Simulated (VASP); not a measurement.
Runs of VASP 6.6.1 on AgI. The structure is that of space group F-43m (No. 216), or close to it. The cells are those of the table. 

```tsv
task	level	potentials or basis	spin	cell	k mesh	cutoff (eV)	smearing	grid for exact exchange (PRECFOCK)	share of exact exchange	screening parameter	gap on the mesh (eV)	pressure (GPa)	moment (μB)	relaxed volume (Å³/atom)
single point	PBEsol	VASP PAW PBE potentials, release 64 (Ag, I)	off	a = 4.560 Å, angles 120.0, 120.0, 89.9°, 2 atoms	8 × 8 × 8	500	fermi-dirac 0.02 eV	-	-	-	1.20	0.0	-	-
relaxation of cell and atoms	PBEsol	VASP PAW PBE potentials, release 64 (Ag, I)	off	relaxed from a = 4.688 Å, angles 120.0, 120.0, 89.9°, 2 atoms	8 × 8 × 8	500	fermi-dirac 0.02 eV	-	-	-	1.20	0.0	-	33.50
single point	LDA	VASP PAW LDA potentials, release 64 (Ag, I)	off	a = 4.490 Å, angles 120.0, 120.0, 90.0°, 2 atoms	8 × 8 × 8	500	fermi-dirac 0.02 eV	-	-	-	1.09	0.0	-	-
single point	PBE	VASP PAW PBE potentials, release 64 (Ag, I)	non-collinear, zero start, SOC	a = 4.651 Å, angles 120.0, 120.0, 89.9°, 2 atoms	8 × 8 × 8	500	gaussian 0.01 eV	-	-	-	-	0.6	0.00	-
single point	HSE06	VASP PAW PBE potentials, release 64 (Ag, I)	non-collinear, zero start, SOC	a = 4.651 Å, angles 120.0, 120.0, 89.9°, 2 atoms	4 × 4 × 4	400	gaussian 0.01 eV	Normal	0.25	0.2079 1/Å	-	0.4	0.00	-
relaxation of cell and atoms	LDA	VASP PAW LDA potentials, release 64 (Ag, I)	off	relaxed from a = 4.688 Å, angles 120.0, 120.0, 89.9°, 2 atoms	8 × 8 × 8	500	fermi-dirac 0.02 eV	-	-	-	1.09	0.0	-	(b)
single point	LDA	VASP PAW LDA potentials, release 64 (Ag, I)	off	a = 4.651 Å, angles 120.0, 120.0, 89.9°, 2 atoms	8 × 8 × 8	500	gaussian 0.01 eV	-	-	-	1.09	-3.3	-	-
single point	HF	VASP PAW PBE potentials, release 64 (Ag, I)	off	a = 4.651 Å, angles 120.0, 120.0, 89.9°, 2 atoms	6 × 6 × 6	400	gaussian 0.01 eV	Normal	1	-	8.83	(a)	-	-
```

Q: Fill in the values left out.

A: (a) 5.4; (b) 31.97.

Caveats: some runs use coarse meshes; spin-orbit coupling is left out, which moves the levels of the heavy elements (at least some runs); the PAW data sets were made with another functional, which shifts forces and pressure a little (at least some runs); the cell stands under tension (at least some runs); the cell stands under pressure (at least some runs).

A k mesh can miss the band edges, and rows without SOC leave out spin-orbit coupling on Ag, I.

Wall times with 2 atoms in the input: LDA single point (2 runs), 37 s each on one MPI rank; PBEsol single point, 40 s on one MPI rank; LDA cell relaxation, 73 s on one MPI rank; PBEsol cell relaxation, 80 s on one MPI rank; PBE single point with spin-orbit coupling, 3.3 min on one MPI rank; HSE06 single point with spin-orbit coupling, 7.3 min on 4 MPI ranks; HF single point, 24 min on 4 MPI ranks. They ran on various AMD EPYC and Intel Xeon processors. Launch command of the longest: `mpirun -np 4 vasp_std > vasp.out`. Each time covers all that its run computed. The hosts were shared with other jobs, which can slow a run.
